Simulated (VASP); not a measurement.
# AlCu6 (Pm-3m) in VASP: a series of runs

AlCu6 is run at these levels: PBE; tasks: relaxation of cell and atoms.

Everything below comes from runs of VASP 6.6.1. Logs are shortened: lines on timing, memory, paths and dates and some standing lists are left out, and cuts for length are marked.

## Step 1: The cell of the first run

Symmetry: Pm-3m, No. 221, cubic system. Conventional cell: a = 4.386 Å, b = 4.386 Å, c = 4.386 Å, α = 90.00°, β = 90.00°, γ = 90.00°. Al (site symmetry m-3m) has 24 Cu at 3.22 Å within 4.2 Å. Cu (site symmetry 4mm) has 5 Cu at 1.75 to 1.87 Å within 2.3 Å.

The cell was generated, and may not be a known phase.

## Step 2: Relaxation of cell and atoms, PBE

File INCAR:

```
PREC = Accurate
ENCUT = 600
EDIFF = 1E-7
ISMEAR = 0
SIGMA = 0.2
LREAL = F
LASPH = T
NELM = 120
ALGO = Normal
ISIF = 3
LWAVE = F
LCHARG = F
GGA = PE
IBRION = 2
NSW = 36
EDIFFG = -0.08
GGA_COMPAT = F
NELMIN = 4
```

File KPOINTS:

```
Automatic mesh
0
Gamma
  4 4 4
```

File POSCAR:

```
AlCu6
1.0
    4.3859648400      0.0000000000      0.0000000000
    0.0000000000      4.3859648400      0.0000000000
    0.0000000000      0.0000000000      4.3859648400
Al Cu
1 6
Direct
    0.5000000000      0.5000000000      0.5000000000
    0.0000000000      0.0000000000      0.6992950400
    0.0000000000      0.0000000000      0.3007049600
    0.0000000000      0.6992950400      0.0000000000
    0.0000000000      0.3007049600      0.0000000000
    0.3007049600      0.0000000000      0.0000000000
    0.6992950400      0.0000000000      0.0000000000
```

Potentials or basis: VASP PAW PBE potentials, release 64 (Al, Cu).

Started as:

```
> cat potpaw_PBE.64/Al/POTCAR potpaw_PBE.64/Cu/POTCAR > POTCAR
> mpirun -np 1 vasp_std > vasp.out
```

OUTCAR:

```text
PREC = Accurate
   ENCUT = 600
   EDIFF = 1E-7
   ISMEAR = 0
   LREAL = F
   LASPH = T
   NELM = 120
   ISIF = 3
   GGA = PE
   IBRION = 2
   NSW = 36
   EDIFFG = -0.08
   NELMIN = 4

 ion  position               nearest neighbor table
   1  0.500  0.500  0.500-
   2  0.000  0.000  0.699-   3 1.75   4 1.87   5 1.87   6 1.87   7 1.87   3 2.64
   3  0.000  0.000  0.301-   2 1.75   4 1.87   5 1.87   6 1.87   7 1.87   2 2.64
   4  0.000  0.699  0.000-   5 1.75   3 1.87   2 1.87   6 1.87   7 1.87   5 2.64
   5  0.000  0.301  0.000-   4 1.75   3 1.87   2 1.87   6 1.87   7 1.87   4 2.64
   6  0.301  0.000  0.000-   7 1.75   3 1.87   4 1.87   5 1.87   2 1.87   7 2.64
   7  0.699  0.000  0.000-   6 1.75   3 1.87   4 1.87   5 1.87   2 1.87   6 2.64

  LATTYP: Found a simple cubic cell.
 ALAT       =     4.3859648400

  Lattice vectors:

 A1 = (   4.3859648400,   0.0000000000,   0.0000000000)
 A2 = (   0.0000000000,   4.3859648400,   0.0000000000)
 A3 = (   0.0000000000,   0.0000000000,   4.3859648400)

Analysis of symmetry for initial positions (statically):
=====================================================================
 Subroutine PRICEL returns:
 Original cell was already a primitive cell.

 Routine SETGRP: Setting up the symmetry group for a
 simple cubic supercell.

 Subroutine GETGRP returns: Found 48 space group operations
 (whereof 48 operations were pure point group operations)
 out of a pool of 48 trial point group operations.

The static configuration has the point symmetry O_h .

Analysis of symmetry for dynamics (positions and initial velocities):
=====================================================================
 Subroutine PRICEL returns:
 Original cell was already a primitive cell.

 Routine SETGRP: Setting up the symmetry group for a
 simple cubic supercell.

 Subroutine GETGRP returns: Found 48 space group operations
 (whereof 48 operations were pure point group operations)
 out of a pool of 48 trial point group operations.

The dynamic configuration has the point symmetry O_h .

 Subroutine INISYM returns: Found 48 space group operations
 (whereof 48 operations are pure point group operations),
 and found     1 'primitive' translations

----------------------------------------------------------------------------------------

                                     Primitive cell

  volume of cell :      84.3714

  direct lattice vectors                    reciprocal lattice vectors
     4.385964840  0.000000000  0.000000000     0.228000004  0.000000000  0.000000000
     0.000000000  4.385964840  0.000000000     0.000000000  0.228000004  0.000000000
     0.000000000  0.000000000  4.385964840     0.000000000  0.000000000  0.228000004

  length of vectors
     4.385964840  4.385964840  4.385964840     0.228000004  0.228000004  0.228000004

  position of ions in fractional coordinates (direct lattice)
     0.500000000  0.500000000  0.500000000
     0.000000000  0.000000000  0.699295040
     0.000000000  0.000000000  0.300704960
     0.000000000  0.699295040  0.000000000
     0.000000000  0.300704960  0.000000000
     0.300704960  0.000000000  0.000000000
     0.699295040  0.000000000  0.000000000

  ion indices of the primitive-cell ions
   primitive index   ion index
                 1           1
                 2           2
                 3           3
                 4           4
                 5           5
                 6           6
                 7           7

----------------------------------------------------------------------------------------

 KPOINTS: Automatic mesh

Automatic generation of k-mesh.
 Grid dimensions read from file:
 generate k-points for:    4    4    4

 Generating k-lattice:

  Cartesian coordinates                     Fractional coordinates (reciprocal lattice)
     0.057000001  0.000000000  0.000000000     0.250000000  0.000000000  0.000000000
     0.000000000  0.057000001  0.000000000     0.000000000  0.250000000  0.000000000
     0.000000000  0.000000000  0.057000001     0.000000000  0.000000000  0.250000000

  Length of vectors
     0.057000001  0.057000001  0.057000001

  Shift w.r.t. Gamma in fractional coordinates (k-lattice)
     0.000000000  0.000000000  0.000000000

 Subroutine IBZKPT returns following result:
 ===========================================

 Found     10 irreducible k-points:

 Following reciprocal coordinates:
            Coordinates               Weight
  0.000000  0.000000  0.000000      1.000000
  0.250000  0.000000  0.000000      6.000000
  0.500000  0.000000  0.000000      3.000000
  0.250000  0.250000  0.000000     12.000000
  0.500000  0.250000  0.000000     12.000000
  0.500000  0.500000  0.000000      3.000000
  0.250000  0.250000  0.250000      8.000000
  0.500000  0.250000  0.250000     12.000000
  0.500000  0.500000  0.250000      6.000000
  0.500000  0.500000  0.500000      1.000000
   k-points           NKPTS =     10   k-points in BZ     NKDIM =     10   number of bands    NBANDS=     41
   number of dos      NEDOS =    301   number of ions     NIONS =      7
   total plane-waves  NPLWV =  46656
   dimension x,y,z NGX =    36 NGY =   36 NGZ =   36
   dimension x,y,z NGXF=    72 NGYF=   72 NGZF=   72
   ions per type =               1   6
   NGX,Y,Z   is equivalent  to a cutoff of  13.65, 13.65, 13.65 a.u.
   NGXF,Y,Z  is equivalent  to a cutoff of  27.29, 27.29, 27.29 a.u.
 SYSTEM =  unknown system
   PREC   = accura    normal or accurate (medium, high low for compatibility)
   ISTART =      0    job   : 0-new  1-cont  2-samecut
   ICHARG =      2    charge: 1-file 2-atom 10-const
   ISPIN  =      1    spin polarized calculation?
   LNONCOLLINEAR =      F non collinear calculations
   LSORBIT =      F    spin-orbit coupling
   LASPH  =      T    aspherical Exc in radial PAW
   ENCUT  =  600.0 eV  44.10 Ry    6.64 a.u.   8.76  8.76  8.76*2*pi/ulx,y,z
   NELM   =    120;   NELMIN=  4; NELMDL= -5     # of ELM steps
   EDIFF  = 0.1E-06   stopping-criterion for ELM
   LREAL  =      F    real-space projection
   EDIFFG = -.8E-01   stopping-criterion for IOM
   NSW    =     36    number of steps for IOM
   IBRION =      2    ionic relax: 0-MD 1-quasi-New 2-CG
   NFREE  =      1    steps in history (QN), initial steepest desc. (CG)
   ISIF   =      3    stress and relaxation
   ISYM   =      2    0-nonsym 1-usesym 2-fastsym
   POTIM  = 0.5000    time-step for ionic-motion
   TEBEG  =    0.0;   TEEND  =   0.0 temperature during run
   PSTRESS=    0.0 pullay stress
   NELECT =      69.0000    total number of electrons
   NUPDOWN=      -1.0000    fix difference up-down
   EMIN   =  10.00;   EMAX   =-10.00  energy-range for DOS
   EFERMI =   0.00;   METHOD = LEGACY
   ISMEAR =     0;   SIGMA  =   0.20  broadening in eV -4-tet -1-fermi 0-gaus
   EFERMI_NEDOS =   21; number of points for ismear=-14 and -15
   IALGO  =     38    algorithm
   IMIX   =      4    mixing-type and parameters
     AMIX     =   0.40;   BMIX     =  1.00
     AMIX_MAG =   1.60;   BMIX_MAG =  1.00
  volume/ion in A,a.u.               =      12.05        81.34
  Fermi-wavevector in a.u.,A,eV,Ry     =   1.530944  2.893065 31.889204  2.343790
  Thomas-Fermi vector in A             =   2.638357
   LORBIT       =      0    0 simple, 1 ext, 2 COOP (PROOUT), +10 PAW based schemes
   GGA     = PE    functional components
   LHFCALC =     F    Hartree Fock is set to
   AEXX    =    0.0000 exact exchange contribution
   IVDW    =     0    specifies the selected vdW correction
   LEPSILON=     F    determine dielectric tensor
   LRPA    =     F    only Hartree local field effects (RPA)
 conjugate gradient relaxation of ions
 non-spin polarized calculation
 Gauss-broadening in eV      SIGMA  =   0.20
  energy-cutoff  :      600.00
  volume of cell :       84.37
 maximum number of plane-waves:      2832
 NGX is ok and might be reduce to    36
   NGX = 17   NGY = 17   NGZ = 17

--------------------------------------- Ionic step        1  -------------------------------------------

 number of electron      69.0000015 magnetization

 Free energy of the ion-electron system (eV)
  ---------------------------------------------------
  ext. energy  EPLUGINS =         0.00000000
  ---------------------------------------------------
  free energy    TOTEN  =         7.35556706 eV

  energy without entropy =        7.39268794  energy(sigma->0) =        7.37412750

------------------------ aborting loop because EDIFF is reached ----------------------------------------

  FORCE on cell =-STRESS in cart. coord.  units (eV):
  Direction    XX          YY          ZZ          XY          YZ          ZX
  --------------------------------------------------------------------------------------
  -------------------------------------------------------------------------------------
  Total       93.6427432     93.6427432     93.6427432     -0.0000000     -0.0000000      0.0000000
  in kB     1778.2354856   1778.2354856   1778.2354856     -0.0000000     -0.0000000      0.0000000
  external PRESSURE =    1778.2354856 kB  Pullay stress =       0.0000000 kB
[... 104 lines left out ...]
  FREE ENERGIE OF THE ION-ELECTRON SYSTEM (eV)
  ---------------------------------------------------
  free  energy   TOTEN  =        21.7687928166 eV

  energy  without entropy=       21.8368960970  energy(sigma->0) =       21.80284446

 E-fermi :   5.4037     XC(G=0): -10.5285

 val. band max:        5.3536822219   @ k =   0.2500   0.0000   0.0000
 cond. band min:       5.4549175577   @ k =   0.2500   0.2500   0.2500
 fundamental gap:      0.1012353358
 Fermi energy:         5.4037151824

 k-point     1 :       0.0000    0.0000    0.0000
  band No.  band energies     occupation
      1      -3.5337      2.00000
      2      -2.6883      2.00000
      3      -2.6883      2.00000
      4      -2.6883      2.00000
      5      -2.5594      2.00000
      6      -2.2849      2.00000
[... 429 lines left out ...]
     40      12.4555      0.00000
     41      12.4555      0.00000

 E-fermi :  -0.7233     XC(G=0):  -6.0242

 val. band max:       -0.8704694370   @ k =   0.0000   0.0000   0.0000
 cond. band min:      -0.7142833827   @ k =   0.0000   0.0000   0.0000
 fundamental gap:      0.1561860543
 Fermi energy:        -0.7233276882

 k-point     1 :       0.0000    0.0000    0.0000
  band No.  band energies     occupation
      1      -5.7020      2.00000
      2      -4.8732      2.00000
      3      -2.9169      2.00000
      4      -2.9169      2.00000
      5      -2.9169      2.00000
      6      -2.8313      2.00000
[... 429 lines left out ...]
     40       1.9031      0.00000
     41       3.7368      0.00000

[... ionic steps 4 to 14 ...]

--------------------------------------- Ionic step       15  -------------------------------------------

 number of electron      69.0000073 magnetization

------------------------ aborting loop because EDIFF is reached ----------------------------------------

  FORCE on cell =-STRESS in cart. coord.  units (eV):
  Direction    XX          YY          ZZ          XY          YZ          ZX
  --------------------------------------------------------------------------------------
  -------------------------------------------------------------------------------------
  Total        0.5970264      0.5970264      0.5970264      0.0000000      0.0000000      0.0000000
  in kB        5.3622038      5.3622038      5.3622038      0.0000000      0.0000000      0.0000000
  external PRESSURE =       5.3622038 kB  Pullay stress =       0.0000000 kB
[... 67 lines left out ...]
  energy  without entropy=      -18.4865817366  energy(sigma->0) =      -18.51016453

--------------------------------------- Ionic step       17  -------------------------------------------

 number of electron      69.0000055 magnetization

 Free energy of the ion-electron system (eV)
  ---------------------------------------------------
  ext. energy  EPLUGINS =         0.00000000
  ---------------------------------------------------
  free energy    TOTEN  =       -18.53795487 eV

  energy without entropy =      -18.49014856  energy(sigma->0) =      -18.51405171

 E-fermi :   1.8425     XC(G=0):  -8.3526

 val. band max:        1.8340823077   @ k =   0.2500   0.0000   0.0000
 cond. band min:       1.8489738281   @ k =   0.5000   0.0000   0.0000
 fundamental gap:      0.0148915204
 Fermi energy:         1.8425030095

 k-point     1 :       0.0000    0.0000    0.0000
  band No.  band energies     occupation
      1      -5.0790      2.00000
      2      -2.7818      2.00000
      3      -1.9609      2.00000
      4      -1.9609      2.00000
      5      -1.9609      2.00000
      6      -1.4021      2.00000
[... 463 lines left out ...]
  FREE ENERGIE OF THE ION-ELECTRON SYSTEM (eV)
  ---------------------------------------------------
  free  energy   TOTEN  =       -18.5379548657 eV

  energy  without entropy=      -18.4901485571  energy(sigma->0) =      -18.51405171

 reached required accuracy - stopping structural energy minimisation
```

Wall time 27 min (1 thread of Intel Xeon 8259CL, shared host); peak memory 0.22 GiB.

Results:

- Free energy: -18.5380 eV
- Relaxed volume: 25.68 Å³/atom
- Relaxed cell: a = 5.644 Å, b = 5.644 Å, c = 5.644 Å, α = 90.00°, β = 90.00°, γ = 90.00°
- Space group after relaxing (to 0.1 Å): Pm-3m (No. 221)
- Pressure after relaxing: 0.2 GPa
- Largest force after relaxing: 0.021 eV/Å
- Band gap on the k mesh: zero (an odd number of electrons rules out a gap without spin polarisation)

Forces on the atoms (eV/Å):
```
Al   0.000  0.000  0.000
Cu   0.000  0.000 -0.021
Cu   0.000  0.000  0.021
Cu   0.000 -0.021  0.000
Cu   0.000  0.021  0.000
Cu   0.021  0.000  0.000
Cu  -0.021  0.000  0.000
```

Final structure:
```
Al Cu
1.0
     5.64404    0.00000    0.00000
     0.00000    5.64404    0.00000
     0.00000    0.00000    5.64404
Al Cu
1 6
Direct
  0.50000 0.50000 0.50000
  0.00000 0.00000 0.70057
  0.00000 0.00000 0.29943
  0.00000 0.70057 0.00000
  0.00000 0.29943 0.00000
  0.29943 0.00000 0.00000
  0.70057 0.00000 0.00000
```

Caveat: the volume moved by over 15 % at a fixed basis, so the end points are rough.

[end of part 1 of 2]

The gap in the log of VASP goes by the Fermi energy; the results here count the filled bands.